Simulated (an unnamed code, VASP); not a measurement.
# One calculation of Be3Cd, two programs

```
Be Cd
1.0
     5.40776    0.00000    0.00000
    -2.70388    4.68326    0.00000
     0.00000    0.00000    3.67535
Be Cd
6 2
Direct
  0.86441 0.72882 0.25000
  0.13559 0.86441 0.75000
  0.27118 0.13559 0.25000
  0.13559 0.27118 0.75000
  0.86441 0.13559 0.25000
  0.72882 0.86441 0.75000
  0.33333 0.66667 0.25000
  0.66667 0.33333 0.75000
```

Alike in both runs: functional PBE; k mesh 12 × 12 × 10; occupations gaussian, width 0.1 eV; no spin polarisation.

The unnamed code relaxed the structure, and its values are those at the end. VASP's run is a single point on that final structure, the one shown.

```csv
,VASP,unnamed code
version,VASP 6.6.1,unnamed code
potentials or method,"VASP PAW PBE potentials, release 64 (Be, Cd)","scalar-relativistic, plane waves, PAW"
plane-wave cutoff (eV),520,420
valence electrons in the cell,36,52
```

VASP gave:

- gap on the k mesh at the Fermi level (eV): none
- pressure (GPa): 0.3

Problem. Which values does the unnamed code return?

Solution. gap on the k mesh at the Fermi level (eV): none; pressure (GPa): 0.0.

A gap of «none» marks a metal or a gap that the smearing closes. The functional is the same, so the differences come from potentials, cutoffs and numerics. VASP's potentials hold 36 valence electrons a cell and the unnamed code's 52, so a difference there can come from the potentials and not from the codes.

Time and hardware:

- unnamed code: 92 s of wall time on 1 thread of an Arm Neoverse V1, started by `dft run input.yaml --threads 1 --pin off --max-ram 2560MiB --backend cpu --events-out ev --progress --plain --runs-dir out`.

Each time is that of a single run on a shared host, so it is rough. The unnamed code's time covers its whole relaxation, of 5 steps. The unnamed code was a development build.
